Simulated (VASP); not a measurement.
# B65N63 (a cell with a defect) in VASP: single point with PBE

Aim: the single point of B65N63 (a cell with a defect) with PBE.

Everything below comes from runs of VASP 6.6.1. Logs are shortened: lines on timing, memory, paths and dates and some standing lists are left out, and cuts for length are marked.

### Step 1. The cell of the first run

The cell holds a defect, 128 atoms: a = 9.953 Å, b = 9.953 Å, c = 12.991 Å, α = 90.00°, β = 90.00°, γ = 120.00°.

### Step 2. Single point, PBE

Input file INCAR:

```
ALGO = Normal
EDIFF = 1E-6
ENCUT = 520
GGA = PE
GGA_COMPAT = F
ISIF = 2
ISMEAR = 0
LASPH = T
LCHARG = F
LREAL = Auto
LWAVE = F
NBANDS = 325
NELECT = 512.0
NELM = 120
PREC = Accurate
SIGMA = 0.01
```

Input file KPOINTS:

```
Automatic mesh
0
Gamma
  1 1 1
  0.25 0.25 0.25
```

Input file POSCAR:

```
B65N63
1.0
    9.9533750461     -0.0000000029      0.0000000000
   -4.9766875206      8.6198756448      0.0000000000
    0.0000000000      0.0000000000     12.9909657500
B N
65 63
Direct
    0.0835679411      0.1667479693      0.1246393920
    0.1656288152      0.0825012362      0.3740238211
    0.0822894814      0.1652089874      0.6177812357
    0.1667912821      0.0840606357      0.8807983094
    0.0836483405      0.4166689371      0.1240022031
    0.1657875595      0.3325942615      0.3758937560
[... 120 lines left out ...]
    0.8338434981      0.9174524749      0.8809371990
    0.9164115459      0.8321660255      0.6179421553
```

Potentials or basis: VASP PAW PBE potentials, release 64 (B, N).

Command:

```console
> cat potpaw_PBE.64/B/POTCAR potpaw_PBE.64/N/POTCAR > POTCAR
> mpirun -np 1 vasp_std > vasp.out
```

OUTCAR:

```text
EDIFF = 1E-6
   ENCUT = 520
   GGA = PE
   ISIF = 2
   ISMEAR = 0
   LASPH = T
   LREAL = Auto
   NELECT = 512.0
   NELM = 120
   PREC = Accurate

 ion  position               nearest neighbor table
   1  0.084  0.167  0.125-  71 1.44  67 1.44 114 1.44
   2  0.166  0.083  0.374-  66 1.44  82 1.44  78 1.44
   3  0.082  0.165  0.618-  73 1.42 116 1.44  69 1.44
   4  0.167  0.084  0.881-  68 1.43  84 1.43  80 1.44
   5  0.084  0.417  0.124-  71 1.44  75 1.44 118 1.44
   6  0.166  0.333  0.376-  86 1.44  70 1.44  66 1.44
[... 19 lines left out ...]
  26  0.416  0.582  0.378-  90 1.44 105 1.44  86 1.44
  27  0.331  0.667  0.647-  96 1.47  77 1.47  29 1.59
  28  0.417  0.584  0.836-  92 1.53 107 1.53  88 1.53  29 1.84
  29  0.416  0.582  0.694-  23 1.59  44 1.59  27 1.59  28 1.84
  30  0.334  0.917  0.125-  94 1.43  83 1.44  79 1.44
  31  0.416  0.832  0.376-  90 1.44  93 1.44 109 1.44
  32  0.333  0.915  0.618-  96 1.42  85 1.44  81 1.44
  33  0.415  0.832  0.877-  92 1.41  95 1.45 111 1.45
  34  0.584  0.167  0.125-  98 1.44 102 1.44  83 1.44
  35  0.666  0.082  0.374- 109 1.44  97 1.44 113 1.44
[... 91 lines left out ...]
 127  0.834  0.917  0.881-  65 1.43  53 1.43  49 1.45
 128  0.916  0.832  0.618-  15 1.43  64 1.44  60 1.44

  LATTYP: Found a hexagonal cell.
 ALAT       =     9.9533750461
 C/A-ratio  =     1.3051819800

  Lattice vectors:

 A1 = (   9.9533750461,  -0.0000000029,   0.0000000000)
 A2 = (  -4.9766875206,   8.6198756448,   0.0000000000)
 A3 = (   0.0000000000,   0.0000000000,  12.9909657500)

Analysis of symmetry for initial positions (statically):
=====================================================================
 Subroutine PRICEL returns:
 Original cell was already a primitive cell.

 Routine SETGRP: Setting up the symmetry group for a
 hexagonal supercell.

 Subroutine GETGRP returns: Found  1 space group operations
 (whereof  1 operations were pure point group operations)
 out of a pool of 24 trial point group operations.

The static configuration has the point symmetry C_1 .

Analysis of symmetry for dynamics (positions and initial velocities):
=====================================================================
 Subroutine PRICEL returns:
 Original cell was already a primitive cell.

 Routine SETGRP: Setting up the symmetry group for a
 hexagonal supercell.

 Subroutine GETGRP returns: Found  1 space group operations
 (whereof  1 operations were pure point group operations)
 out of a pool of 24 trial point group operations.

The dynamic configuration has the point symmetry C_1 .

 Subroutine INISYM returns: Found  1 space group operations
 (whereof  1 operations are pure point group operations),
 and found     1 'primitive' translations

----------------------------------------------------------------------------------------

                                     Primitive cell

  volume of cell :    1114.5840

  direct lattice vectors                    reciprocal lattice vectors
     9.953375046 -0.000000003  0.000000000     0.100468434  0.058005477  0.000000000
    -4.976687521  8.619875645  0.000000000     0.000000000  0.116010954  0.000000000
     0.000000000  0.000000000 12.990965750     0.000000000  0.000000000  0.076976571

  length of vectors
     9.953375046  9.953375046 12.990965750     0.116010954  0.116010954  0.076976571

  position of ions in fractional coordinates (direct lattice)
     0.083567941  0.166747969  0.124639392
     0.165628815  0.082501236  0.374023821
     0.082289481  0.165208987  0.617781236
     0.166791282  0.084060636  0.880798309
     0.083648340  0.416668937  0.124002203
     0.165787559  0.332594261  0.375893756
[... 120 lines left out ...]
     0.833843498  0.917452475  0.880937199
     0.916411546  0.832166026  0.617942155

  ion indices of the primitive-cell ions
   primitive index   ion index
                 1           1
                 2           2
                 3           3
                 4           4
                 5           5
                 6           6
[... 84 lines left out ...]
                91          91
                92          92
   k-points           NKPTS =      6   k-points in BZ     NKDIM =      6   number of bands    NBANDS=    325
   number of dos      NEDOS =    301   number of ions     NIONS =    128
   total plane-waves  NPLWV = 627200
   dimension x,y,z NGX =    80 NGY =   80 NGZ =   98
   dimension x,y,z NGXF=   160 NGYF=  160 NGZF=  196
   ions per type =              65  63
   NGX,Y,Z   is equivalent  to a cutoff of  13.36, 13.36, 12.54 a.u.
   NGXF,Y,Z  is equivalent  to a cutoff of  26.72, 26.72, 25.08 a.u.
 SYSTEM =  unknown system
   PREC   = accura    normal or accurate (medium, high low for compatibility)
   ISTART =      0    job   : 0-new  1-cont  2-samecut
   ICHARG =      2    charge: 1-file 2-atom 10-const
   ISPIN  =      1    spin polarized calculation?
   LNONCOLLINEAR =      F non collinear calculations
   LSORBIT =      F    spin-orbit coupling
   LASPH  =      T    aspherical Exc in radial PAW
   ENCUT  =  520.0 eV  38.22 Ry    6.18 a.u.  18.51 18.51 24.15*2*pi/ulx,y,z
   NELM   =    120;   NELMIN=  2; NELMDL= -5     # of ELM steps
   EDIFF  = 0.1E-05   stopping-criterion for ELM
   LREAL  =      T    real-space projection
   EDIFFG = 0.1E-04   stopping-criterion for IOM
   NSW    =      0    number of steps for IOM
   IBRION =     -1    ionic relax: 0-MD 1-quasi-New 2-CG
   NFREE  =      0    steps in history (QN), initial steepest desc. (CG)
   ISIF   =      2    stress and relaxation
   ISYM   =      2    0-nonsym 1-usesym 2-fastsym
   POTIM  = 0.5000    time-step for ionic-motion
   TEBEG  =    0.0;   TEEND  =   0.0 temperature during run
   PSTRESS=    0.0 pullay stress
   NELECT =     512.0000    total number of electrons
   NUPDOWN=      -1.0000    fix difference up-down
   EMIN   =  10.00;   EMAX   =-10.00  energy-range for DOS
   EFERMI =   0.00;   METHOD = LEGACY
   ISMEAR =     0;   SIGMA  =   0.01  broadening in eV -4-tet -1-fermi 0-gaus
   EFERMI_NEDOS =   21; number of points for ismear=-14 and -15
   IALGO  =     38    algorithm
   IMIX   =      4    mixing-type and parameters
     AMIX     =   0.40;   BMIX     =  1.00
     AMIX_MAG =   1.60;   BMIX_MAG =  1.00
  volume/ion in A,a.u.               =       8.71        58.76
  Fermi-wavevector in a.u.,A,eV,Ry     =   1.263166  2.387038 21.709310  1.595589
  Thomas-Fermi vector in A             =   2.396537
   LORBIT       =      0    0 simple, 1 ext, 2 COOP (PROOUT), +10 PAW based schemes
   GGA     = PE    functional components
   LHFCALC =     F    Hartree Fock is set to
   AEXX    =    0.0000 exact exchange contribution
   IVDW    =     0    specifies the selected vdW correction
   LEPSILON=     F    determine dielectric tensor
   LRPA    =     F    only Hartree local field effects (RPA)
 non-spin polarized calculation
 Gauss-broadening in eV      SIGMA  =   0.01
  energy-cutoff  :      520.00
  volume of cell :     1114.58
 maximum number of plane-waves:     29993
 NGX is ok and might be reduce to    80

 number of electron     511.9999984 magnetization

 Free energy of the ion-electron system (eV)
  ---------------------------------------------------
  ext. energy  EPLUGINS =         0.00000000
  ---------------------------------------------------
  free energy    TOTEN  =     -1105.30394607 eV

  energy without entropy =    -1105.30394607  energy(sigma->0) =    -1105.30394607

 E-fermi :   4.8011     XC(G=0): -10.2925

 val. band max:        4.7387185178   @ k =   0.2500   0.5000   0.2500
 cond. band min:       6.6237532273   @ k =  -0.2500  -0.2500   0.2500
 fundamental gap:      1.8850347096
 Fermi energy:         4.8010923125

 k-point     1 :       0.2500    0.2500    0.2500
  band No.  band energies     occupation
      1     -15.6086      2.00000
      2     -15.4380      2.00000
      3     -15.3199      2.00000
      4     -15.2883      2.00000
      5     -15.1531      2.00000
      6     -15.1271      2.00000
[... 260 lines left out ...]
    267       7.5912      0.00000
    268       7.7143      0.00000

 k-point     2 :      -0.2500    0.5000    0.2500
  band No.  band energies     occupation
      1     -15.6087      2.00000
      2     -15.4381      2.00000
      3     -15.3195      2.00000
      4     -15.2886      2.00000
      5     -15.1524      2.00000
      6     -15.1277      2.00000
[... 260 lines left out ...]
    267       7.5899      0.00000
    268       7.7117      0.00000

 k-point     3 :       0.5000    0.2500    0.2500
  band No.  band energies     occupation
      1     -15.6087      2.00000
      2     -15.4381      2.00000
      3     -15.3197      2.00000
      4     -15.2884      2.00000
      5     -15.1527      2.00000
      6     -15.1274      2.00000
[... 260 lines left out ...]
    267       7.5960      0.00000
    268       7.7049      0.00000

 k-point     4 :      -0.2500   -0.2500    0.2500
  band No.  band energies     occupation
      1     -15.6086      2.00000
      2     -15.4380      2.00000
      3     -15.3199      2.00000
      4     -15.2883      2.00000
      5     -15.1531      2.00000
      6     -15.1271      2.00000
[... 260 lines left out ...]
    267       7.5928      0.00000
    268       7.7116      0.00000

 k-point     5 :       0.2500    0.5000    0.2500
  band No.  band energies     occupation
      1     -15.6087      2.00000
      2     -15.4381      2.00000
      3     -15.3195      2.00000
      4     -15.2886      2.00000
      5     -15.1524      2.00000
      6     -15.1277      2.00000
[... 260 lines left out ...]
    267       7.5914      0.00000
    268       7.7095      0.00000

 k-point     6 :       0.5000   -0.2500    0.2500
  band No.  band energies     occupation
      1     -15.6087      2.00000
      2     -15.4381      2.00000
      3     -15.3197      2.00000
      4     -15.2884      2.00000
      5     -15.1527      2.00000
      6     -15.1274      2.00000
[... 260 lines left out ...]
    267       7.5958      0.00000
    268       7.7052      0.00000
 [bands above 268 left out]

------------------------ aborting loop because EDIFF is reached ----------------------------------------

  FORCE on cell =-STRESS in cart. coord.  units (eV):
  Direction    XX          YY          ZZ          XY          YZ          ZX
  --------------------------------------------------------------------------------------
  -------------------------------------------------------------------------------------
  Total       97.6641254     97.4435963     41.7382757     -0.1858813      0.0413261     -0.0546103
  in kB      140.3889225    140.0719193     59.9973790     -0.2671982      0.0594049     -0.0785004
  external PRESSURE =     113.4860736 kB  Pullay stress =       0.0000000 kB

 VOLUME and BASIS-vectors are now :
 -----------------------------------------------------------------------------
  energy-cutoff  :      520.00
  volume of cell :     1114.58
      direct lattice vectors                 reciprocal lattice vectors
     9.953375046 -0.000000003  0.000000000     0.100468434  0.058005477  0.000000000
    -4.976687521  8.619875645  0.000000000     0.000000000  0.116010954  0.000000000
     0.000000000  0.000000000 12.990965750     0.000000000  0.000000000  0.076976571

 POSITION                                       TOTAL-FORCE (eV/Angst)
 -----------------------------------------------------------------------------------
      0.00193      1.43735      1.61919        -0.021681      0.017389      0.000724
      1.23798      0.71115      4.85893         0.016954     -0.015291     -0.002900
     -0.00314      1.42408      8.02557        -0.026832      0.029239     -0.000306
      1.24179      0.72459     11.44242         0.022314      0.002336      0.007551
     -1.24105      3.59163      1.61091        -0.021361      0.012711      0.000687
     -0.00507      2.86692      4.88322         0.024471     -0.017646      0.000304
[... 120 lines left out ...]
      3.73368      7.90833     11.44422        -0.022154      0.013658      0.001098
      4.97996      7.17317      8.02767         0.029446     -0.028695      0.001595
 -----------------------------------------------------------------------------------
    total drift:                               -0.003786     -0.010851      0.007660

  FREE ENERGIE OF THE ION-ELECTRON SYSTEM (eV)
  ---------------------------------------------------
  free  energy   TOTEN  =     -1105.3039460720 eV

  energy  without entropy=    -1105.3039460720  energy(sigma->0) =    -1105.30394607
```

Run time: 2.5 h. Hardware: 1 thread of Oxide Virtual Turin-like, shared host; peak memory 2 GiB.

Results:

| Item | Value |
| --- | --- |
| Free energy | -1105.3039 eV |
| Largest force | 0.084 eV/Å |

Forces in eV/Å, atoms in the order of the input:
```
B   -0.022  0.017  0.001
B    0.017 -0.015 -0.003
B   -0.027  0.029  0.000
B    0.022  0.002  0.008
B   -0.021  0.013  0.001
B    0.024 -0.018  0.000
B   -0.017  0.013 -0.006
B    0.022 -0.011  0.009
B   -0.014  0.014  0.002
B    0.020 -0.017  0.002
B   -0.012 -0.014 -0.003
B    0.034 -0.034  0.003
B   -0.019  0.019  0.003
B    0.015 -0.018 -0.005
B   -0.014  0.019 -0.003
B    0.012 -0.015  0.009
B   -0.031  0.014  0.003
B    0.019 -0.011 -0.002
B   -0.018  0.044 -0.011
B    0.019 -0.006 -0.005
B   -0.032  0.014  0.001
B    0.024 -0.010  0.007
B   -0.033  0.034  0.009
B    0.014  0.015  0.000
B   -0.025  0.008 -0.004
B    0.027 -0.015  0.006
B    0.006 -0.002 -0.004
B    0.012 -0.017 -0.025
B    0.024 -0.013  0.010
B   -0.026  0.010  0.002
B    0.024 -0.016  0.003
B    0.006  0.018 -0.001
B    0.031 -0.039  0.002
B   -0.024  0.010  0.003
B    0.024 -0.016  0.003
B   -0.020  0.010 -0.003
B    0.008 -0.016  0.000
B   -0.028  0.010  0.004
B    0.019 -0.010  0.005
B   -0.029  0.026  0.011
B    0.025 -0.011 -0.003
B   -0.030  0.011 -0.004
B    0.021 -0.014  0.004
B   -0.039  0.013  0.007
B    0.006 -0.033 -0.001
B   -0.025  0.012  0.004
B    0.027 -0.017  0.000
B   -0.015  0.010 -0.007
B    0.025 -0.010  0.009
B   -0.021  0.019 -0.003
B    0.022 -0.020 -0.002
B   -0.034  0.018  0.003
B    0.030  0.001 -0.004
B   -0.015  0.012  0.002
B    0.021 -0.016  0.001
B   -0.016  0.002 -0.005
B    0.028  0.006  0.002
B   -0.019  0.016  0.005
B    0.013 -0.014 -0.002
B   -0.030  0.001 -0.012
B    0.027 -0.025 -0.005
B   -0.019  0.021  0.005
B    0.015 -0.017 -0.002
B   -0.021  0.019 -0.004
B    0.016 -0.027  0.006
N   -0.018  0.015  0.004
N    0.023 -0.016  0.001
N   -0.026  0.003 -0.005
N    0.039 -0.024 -0.002
N   -0.021  0.015  0.003
N    0.026 -0.012 -0.007
N   -0.046  0.022  0.013
N    0.027 -0.013 -0.069
N   -0.019  0.017  0.002
N    0.022 -0.011 -0.003
N   -0.017  0.015 -0.007
N    0.006  0.003  0.038
N   -0.017  0.017  0.002
N    0.023 -0.014  0.001
N    0.005 -0.004 -0.018
N    0.010 -0.007  0.015
N   -0.018  0.011 -0.001
N    0.023 -0.013 -0.006
N   -0.019 -0.003  0.006
N    0.020 -0.019 -0.042
N   -0.023  0.014 -0.002
N    0.027 -0.013 -0.001
N   -0.014  0.008 -0.002
N    0.037 -0.038  0.033
N   -0.024  0.017 -0.002
N    0.026 -0.014  0.008
N   -0.033  0.039  0.019
N   -0.020  0.016  0.001
N    0.024 -0.012 -0.004
N   -0.013  0.013 -0.010
N    0.002 -0.008  0.035
N   -0.022  0.014 -0.005
N    0.024 -0.014  0.000
N   -0.012  0.004  0.002
N    0.003 -0.006 -0.002
N   -0.020  0.013 -0.002
N    0.018 -0.011  0.001
N   -0.032  0.020 -0.002
N    0.019 -0.012  0.009
N   -0.020  0.017 -0.004
N    0.024 -0.012 -0.004
N   -0.025  0.010 -0.015
N    0.035 -0.022  0.025
N   -0.022  0.017  0.001
N    0.021 -0.016 -0.006
N   -0.038  0.025  0.014
N    0.017 -0.018 -0.067
N   -0.021  0.016 -0.001
N    0.020 -0.018  0.002
N   -0.019  0.006 -0.006
N    0.026 -0.021  0.077
N   -0.019  0.014 -0.005
N    0.021 -0.016  0.002
N   -0.016  0.013 -0.005
N    0.006  0.002 -0.010
N   -0.016  0.016  0.001
N    0.017 -0.012 -0.004
N   -0.016  0.025  0.012
N    0.023 -0.006 -0.034
N   -0.019  0.016  0.003
N    0.018 -0.016 -0.002
N   -0.022  0.014  0.001
N    0.029 -0.029  0.002
```

Levels at points of the mesh, in eV from the Fermi level:
```
           k point  band 253  band 254  band 255  band 256  band 257  band 258  band 259  band 260
(0.25, 0.25, 0.25)     -1.86     -0.22     -0.17     -0.06      1.82      2.03      2.04      2.06
```

Caveat: the cell carries a net charge on a neutralising background, which shifts energy and pressure; the cell is charged against a uniform background, so pressure and absolute levels hang on convention.
